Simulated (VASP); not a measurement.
# MoS2 (R-3m) in VASP: single point with PBEsol+D3(BJ)

Aim: the single point of MoS2 with PBEsol+D3(BJ).

Program: VASP 6.6.1. These are calculated values, not measurements. Logs are shortened: lines on timing, memory, paths and dates and some standing lists are left out, and cuts for length are marked.

## Step 1: The cell of the first run

It takes space group R-3m (No. 166, trigonal). The conventional cell has a = 3.080 Å, b = 3.080 Å, c = 17.441 Å, α = 90.00°, β = 90.00°, γ = 120.00°. Mo (site symmetry -3m) has 6 S at 2.40 Å and 6 Mo at 3.08 Å within 3.2 Å. Within 3.2 Å of S (site symmetry 3m) lie 3 Mo at 2.40 Å and 9 S at 3.08 to 3.15 Å.

## Step 2: Single point, PBEsol+D3(BJ)

The input, INCAR:

```
  PREC = Accurate
  ENCUT = 500
  EDIFF = 1E-6
  ISMEAR = 0
  SIGMA = 0.1
  LREAL = False
  LASPH = True
  NELM = 120
  ALGO = Normal
  ISIF = 2
  LWAVE = False
  LCHARG = False
  GGA = PS
  IVDW = 12
  NBANDS = 20
  GGA_COMPAT = False
```

The input, KPOINTS:

```
Automatic mesh
0
Gamma
  9 9 9
```

The input, POSCAR:

```
MoS2
1.0
    1.5398379326      0.8890258449      5.8137827925
   -1.5398379326      0.8890258449      5.8137827925
    0.0000000000     -1.7780516898      5.8137827925
Mo S
1 2
Direct
    0.0000000000      0.0000000000      0.0000000000
    0.7589588369      0.7589588369      0.7589588369
    0.2410411631      0.2410411631      0.2410411631
```

Potentials or basis: VASP PAW PBE potentials, release 64 (Mo_sv, S).

Started as:

```bash
$ cat potpaw_PBE.64/Mo_sv/POTCAR potpaw_PBE.64/S/POTCAR > POTCAR
$ mpirun -np 1 vasp_std > vasp.out
```

OUTCAR:

```text
PREC = Accurate
   ENCUT = 500
   EDIFF = 1E-6
   ISMEAR = 0
   LREAL = False
   LASPH = True
   NELM = 120
   ISIF = 2
   GGA = PS
   IVDW = 12
 IVDW          = 12

 ion  position               nearest neighbor table
   1  0.000  0.000  0.000-   2 2.40   2 2.40   3 2.40   3 2.40   2 2.40   3 2.40
   2  0.759  0.759  0.759-   1 2.40   1 2.40   1 2.40
   3  0.241  0.241  0.241-   1 2.40   1 2.40   1 2.40

  LATTYP: Found a trigonal (rhomboedric) cell.
 ALAT       =     6.0796001653
 COS(alpha) =     0.8716990160

  Lattice vectors:

 A1 = (   1.5398379326,   0.8890258449,   5.8137827925)
 A2 = (  -1.5398379326,   0.8890258449,   5.8137827925)
 A3 = (   0.0000000000,  -1.7780516898,   5.8137827925)

Analysis of symmetry for initial positions (statically):
=====================================================================
 Subroutine PRICEL returns:
 Original cell was already a primitive cell.

 Routine SETGRP: Setting up the symmetry group for a
 trigonal (rhombohedral) supercell.

 Subroutine GETGRP returns: Found 12 space group operations
 (whereof 12 operations were pure point group operations)
 out of a pool of 12 trial point group operations.

The static configuration has the point symmetry D_3d.

Analysis of symmetry for dynamics (positions and initial velocities):
=====================================================================
 Subroutine PRICEL returns:
 Original cell was already a primitive cell.

 Routine SETGRP: Setting up the symmetry group for a
 trigonal (rhombohedral) supercell.

 Subroutine GETGRP returns: Found 12 space group operations
 (whereof 12 operations were pure point group operations)
 out of a pool of 12 trial point group operations.

The dynamic configuration has the point symmetry D_3d.

 Subroutine INISYM returns: Found 12 space group operations
 (whereof 12 operations are pure point group operations),
 and found     1 'primitive' translations

----------------------------------------------------------------------------------------

                                     Primitive cell

  volume of cell :      47.7529

  direct lattice vectors                    reciprocal lattice vectors
     1.539837933  0.889025845  5.813782792     0.324709497  0.187471115  0.057335017
    -1.539837933  0.889025845  5.813782792    -0.324709497  0.187471115  0.057335017
     0.000000000 -1.778051690  5.813782792     0.000000000 -0.374942231  0.057335017

  length of vectors
     6.079600165  6.079600165  6.079600165     0.379300646  0.379300646  0.379300646

  position of ions in fractional coordinates (direct lattice)
     0.000000000  0.000000000  0.000000000
     0.758958837  0.758958837  0.758958837
     0.241041163  0.241041163  0.241041163

  ion indices of the primitive-cell ions
   primitive index   ion index
                 1           1
                 2           2
                 3           3

----------------------------------------------------------------------------------------

 KPOINTS: Automatic mesh

Automatic generation of k-mesh.
 Grid dimensions read from file:
 generate k-points for:    9    9    9

 Generating k-lattice:

  Cartesian coordinates                     Fractional coordinates (reciprocal lattice)
     0.036078833  0.020830124  0.006370557     0.111111111 -0.000000000  0.000000000
    -0.036078833  0.020830124  0.006370557    -0.000000000  0.111111111  0.000000000
     0.000000000 -0.041660248  0.006370557     0.000000000  0.000000000  0.111111111

  Length of vectors
     0.042144516  0.042144516  0.042144516

  Shift w.r.t. Gamma in fractional coordinates (k-lattice)
     0.000000000  0.000000000  0.000000000

 Subroutine IBZKPT returns following result:
 ===========================================

 Found     85 irreducible k-points:

 Following reciprocal coordinates:
            Coordinates               Weight
  0.000000  0.000000  0.000000      1.000000
  0.111111  0.000000  0.000000      6.000000
  0.222222  0.000000  0.000000      6.000000
  0.333333  0.000000 -0.000000      6.000000
  0.444444  0.000000  0.000000      6.000000
  0.111111  0.111111  0.000000      6.000000
[... 16 lines left out ...]
 -0.333333  0.333333  0.000000      6.000000
  0.444444  0.444444  0.000000      6.000000
 [... further k-points ...]
   k-points           NKPTS =     85   k-points in BZ     NKDIM =     85   number of bands    NBANDS=     20
   number of dos      NEDOS =    301   number of ions     NIONS =      3
   total plane-waves  NPLWV = 110592
   dimension x,y,z NGX =    48 NGY =   48 NGZ =   48
   dimension x,y,z NGXF=    96 NGYF=   96 NGZF=   96
   ions per type =               1   2
   NGX,Y,Z   is equivalent  to a cutoff of  13.13, 13.13, 13.13 a.u.
   NGXF,Y,Z  is equivalent  to a cutoff of  26.25, 26.25, 26.25 a.u.
 SYSTEM =  unknown system
   PREC   = accura    normal or accurate (medium, high low for compatibility)
   ISTART =      0    job   : 0-new  1-cont  2-samecut
   ICHARG =      2    charge: 1-file 2-atom 10-const
   ISPIN  =      1    spin polarized calculation?
   LNONCOLLINEAR =      F non collinear calculations
   LSORBIT =      F    spin-orbit coupling
   LASPH  =      T    aspherical Exc in radial PAW
   ENCUT  =  500.0 eV  36.75 Ry    6.06 a.u.  11.08 11.08 11.08*2*pi/ulx,y,z
   NELM   =    120;   NELMIN=  2; NELMDL= -5     # of ELM steps
   EDIFF  = 0.1E-05   stopping-criterion for ELM
   LREAL  =      F    real-space projection
   EDIFFG = 0.1E-04   stopping-criterion for IOM
   NSW    =      0    number of steps for IOM
   IBRION =     -1    ionic relax: 0-MD 1-quasi-New 2-CG
   NFREE  =      0    steps in history (QN), initial steepest desc. (CG)
   ISIF   =      2    stress and relaxation
   ISYM   =      2    0-nonsym 1-usesym 2-fastsym
   POTIM  = 0.5000    time-step for ionic-motion
   TEBEG  =    0.0;   TEEND  =   0.0 temperature during run
   PSTRESS=    0.0 pullay stress
   NELECT =      26.0000    total number of electrons
   NUPDOWN=      -1.0000    fix difference up-down
   EMIN   =  10.00;   EMAX   =-10.00  energy-range for DOS
   EFERMI =   0.00;   METHOD = LEGACY
   ISMEAR =     0;   SIGMA  =   0.10  broadening in eV -4-tet -1-fermi 0-gaus
   EFERMI_NEDOS =   21; number of points for ismear=-14 and -15
   IALGO  =     38    algorithm
   IMIX   =      4    mixing-type and parameters
     AMIX     =   0.40;   BMIX     =  1.00
     AMIX_MAG =   1.60;   BMIX_MAG =  1.00
  volume/ion in A,a.u.               =      15.92       107.42
  Fermi-wavevector in a.u.,A,eV,Ry     =   1.336799  2.526184 24.314042  1.787032
  Thomas-Fermi vector in A             =   2.465398
   LORBIT       =      0    0 simple, 1 ext, 2 COOP (PROOUT), +10 PAW based schemes
   GGA     = PS    functional components
   LHFCALC =     F    Hartree Fock is set to
   AEXX    =    0.0000 exact exchange contribution
   IVDW    =    12    specifies the selected vdW correction
   LEPSILON=     F    determine dielectric tensor
   LRPA    =     F    only Hartree local field effects (RPA)
 non-spin polarized calculation
 Gauss-broadening in eV      SIGMA  =   0.10
  energy-cutoff  :      500.00
  volume of cell :       47.75
 maximum number of plane-waves:      1233
 NGX is ok and might be reduce to    48

 number of electron      25.9999999 magnetization

 Free energy of the ion-electron system (eV)
  ---------------------------------------------------
  ext. energy  EPLUGINS =         0.00000000
  ---------------------------------------------------
  free energy    TOTEN  =       -22.59844047 eV

  energy without entropy =      -22.59358842  energy(sigma->0) =      -22.59601445

 E-fermi :   9.0809     XC(G=0): -11.7351

 val. band max:        9.0707542459   @ k =   0.4444   0.4444   0.4444
 cond. band min:       9.1058171363   @ k =  -0.4444   0.4444   0.2222
 fundamental gap:      0.0350628904
 Fermi energy:         9.0808870192

 k-point     1 :       0.0000    0.0000    0.0000
  band No.  band energies     occupation
      1     -52.3932      2.00000
      2     -26.5702      2.00000
      3     -26.3306      2.00000
      4     -26.3306      2.00000
      5      -6.4617      2.00000
      6      -4.4465      2.00000
[... 12 lines left out ...]
     19      16.5181      0.00000
     20      18.8256      0.00000

 k-point     2 :       0.1111    0.0000    0.0000
  band No.  band energies     occupation
      1     -52.3864      2.00000
      2     -26.5578      2.00000
      3     -26.3928      2.00000
      4     -26.3447      2.00000
      5      -6.2402      2.00000
      6      -4.3963      2.00000
[... 12 lines left out ...]
     19      17.0891      0.00000
     20      18.2530      0.00000

 k-point     3 :       0.2222    0.0000    0.0000
  band No.  band energies     occupation
      1     -52.3692      2.00000
      2     -26.5486      2.00000
      3     -26.5256      2.00000
      4     -26.3801      2.00000
      5      -5.6337      2.00000
      6      -4.2377      2.00000
[... 12 lines left out ...]
     19      17.3072      0.00000
     20      19.1769      0.00000

 k-point     4 :       0.3333    0.0000   -0.0000
  band No.  band energies     occupation
      1     -52.3496      2.00000
      2     -26.7202      2.00000
      3     -26.4902      2.00000
      4     -26.4201      2.00000
      5      -4.8816      2.00000
      6      -3.9141      2.00000
[... 429 lines left out ...]
 k-point    23 :      -0.3333    0.3333    0.0000
  band No.  band energies     occupation
      1     -52.3276      2.00000
      2     -26.6895      2.00000
      3     -26.6895      2.00000
      4     -26.4503      2.00000
      5      -3.6285      2.00000
      6      -3.6276      2.00000
[... 12 lines left out ...]
     19      17.7637      0.00000
     20      18.0991      0.00000

 k-point    24 :       0.4444    0.4444    0.0000
  band No.  band energies     occupation
      1     -52.3367      2.00000
      2     -26.8303      2.00000
      3     -26.4666      2.00000
      4     -26.4461      2.00000
      5      -4.1922      2.00000
      6      -3.7395      2.00000
[... 12 lines left out ...]
     19      15.3615      0.00000
     20      17.0735      0.00000

 [... further k-points ...]

------------------------ aborting loop because EDIFF is reached ----------------------------------------

 Edisp (eV)   -1.24072

 E8    (eV) :    -0.7797

  FORCE on cell =-STRESS in cart. coord.  units (eV):
  Direction    XX          YY          ZZ          XY          YZ          ZX
  --------------------------------------------------------------------------------------
  -------------------------------------------------------------------------------------
  Total      -0.01334    -0.01334     0.01941     0.00000    -0.00000     0.00000
  in kB      -0.44756    -0.44756     0.65107     0.00000    -0.00000     0.00000
  external pressure =       -0.08 kB  Pullay stress =        0.00 kB

 VOLUME and BASIS-vectors are now :
 -----------------------------------------------------------------------------
  energy-cutoff  :      500.00
  volume of cell :       47.75
      direct lattice vectors                 reciprocal lattice vectors
     1.539837933  0.889025845  5.813782792     0.324709497  0.187471115  0.057335017
    -1.539837933  0.889025845  5.813782792    -0.324709497  0.187471115  0.057335017
     0.000000000 -1.778051690  5.813782792     0.000000000 -0.374942231  0.057335017

 POSITION                                       TOTAL-FORCE (eV/Angst)
 -----------------------------------------------------------------------------------
      0.00000      0.00000      0.00000         0.000000      0.000000      0.000000
      0.00000      0.00000     13.23727         0.000000      0.000000     -0.001975
      0.00000      0.00000      4.20408         0.000000     -0.000000      0.001975
 -----------------------------------------------------------------------------------
    total drift:                                0.000000     -0.000000     -0.000000

  FREE ENERGIE OF THE ION-ELECTRON SYSTEM (eV)
  ---------------------------------------------------
  free  energy   TOTEN  =       -23.8391639103 eV

  energy  without entropy=      -23.8343118604  energy(sigma->0) =      -23.83673789
```

Wall time 5.8 min (1 thread of Intel Xeon 8481C, shared host); peak memory 0.35 GiB.

Results:

| Quantity | Value |
| --- | --- |
| Free energy | -23.8392 eV |
| Pressure | 0.0 GPa |
| Band gap on the k mesh | zero (bands 13 and 14 overlap by 0.13 eV) |
| Dispersion energy per atom | -0.414 eV |

Caveat: the PAW data sets were made with another functional, which shifts forces and pressure a little.

The gap in the log of VASP goes by the Fermi energy; the results here count the filled bands.